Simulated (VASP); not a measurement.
A run of VASP 6.6.1 is set up as follows.

The input INCAR:

```
SYSTEM = H3CCl
PREC = Accurate
ENCUT = 520
EDIFF = 1E-6
ISMEAR = -1
SIGMA = 0.05
LREAL = Auto
LASPH = .True.
NELM = 120
ALGO = Normal
ISIF = 2
LWAVE = .False.
LCHARG = .False.
GGA = PE
IVDW = 12
NBANDS = 82
GGA_COMPAT = .False.
```

KPOINTS

```
regular mesh
0
Gamma
  1 1 1
  0 0 0
```

The input POSCAR:

```
H3CCl
1.0
    8.3815160000      0.0000000000      0.0000000000
    0.0000000000      8.3815160000      0.0000000000
    0.0000000000      0.0000000000      8.3815160000
C Cl H
8 8 24
Direct
    0.2014074781      0.9084275446      0.7084756505
    0.7021999361      0.5373013665      0.0802599434
    0.3223163924      0.4152590057      0.5701474530
    0.2218691702      0.3362995429      0.1952391429
    0.8809981392      0.2175024184      0.7287822394
    0.7823644314      0.6769300446      0.5130694734
    0.5872326677      0.0883849652      0.2870841027
    0.2103438089      0.9035119661      0.2404815549
    0.3653873595      0.9824952908      0.8626363059
    0.4946479849      0.5927328660      0.1465128743
    0.3465721476      0.4681969228      0.7868147003
    0.0050587507      0.3184507433      0.2627806235
    0.7558417833      0.0813098728      0.8648674058
    0.8078252192      0.5753255139      0.6958645667
    0.4989431506      0.1064365921      0.4786604237
    0.2054759545      0.7253341758      0.3348916831
    0.2352915630      0.9366682591      0.5850612228
    0.1849068832      0.7841898769      0.7206094936
    0.0917972357      0.9858121132      0.7281260335
    0.7765659578      0.4755702906      0.1664376707
    0.7096568210      0.4487851601     -0.0131599105
    0.7388878098      0.6455156800      0.0165244569
    0.4018843369      0.4829078654      0.4911999214
    0.3079037253      0.2984066367      0.5609963639
    0.2016938225      0.4574709396      0.5321233056
    0.3103257215      0.3528359309      0.2801163894
    0.2416269324      0.2161064896      0.1509154191
    0.2321417748      0.4476039895      0.1373498541
    0.9959534767      0.1599352671      0.7179727391
    0.8173581008      0.2221793766      0.6081000144
    0.8916644674      0.3261462485      0.7929472425
    0.6853772038      0.6067518096      0.4617541743
    0.7868862864      0.8113687309      0.5215762876
    0.8736247715      0.6319501150      0.4365200758
    0.7157655011      0.0678636180      0.2835047979
    0.5266231073     -0.0048320614      0.2116681517
    0.5661386317      0.1963845204      0.2224179969
    0.3033938013      0.9110165750      0.1616533334
    0.0784702911      0.9185092530      0.1997132738
    0.2091507073      1.0018473985      0.3200256374
```

Potentials or basis: VASP PAW PBE potentials, release 64 (C, Cl, H).

Run with:

```console
$ cat potpaw_PBE.64/C/POTCAR potpaw_PBE.64/Cl/POTCAR potpaw_PBE.64/H/POTCAR > POTCAR
$ mpirun -np 1 vasp_gam > vasp.out
```

(1) What does it give for the band gap on the k mesh?

(2) What does it give for the largest force?

(3) Predict the pressure.

Results:

(1) 4.56 eV.

(2) 5.639 eV/Å.

(3) 0.4 GPa.

Caveat: the k points lie up to 0.75 Å⁻¹ apart.

Timing: the PBE+D3(BJ) single point behind this (40 atoms in its input) took 74 s of wall time on one MPI rank of Intel Xeon 8481C. The host was shared, so the time is rough.
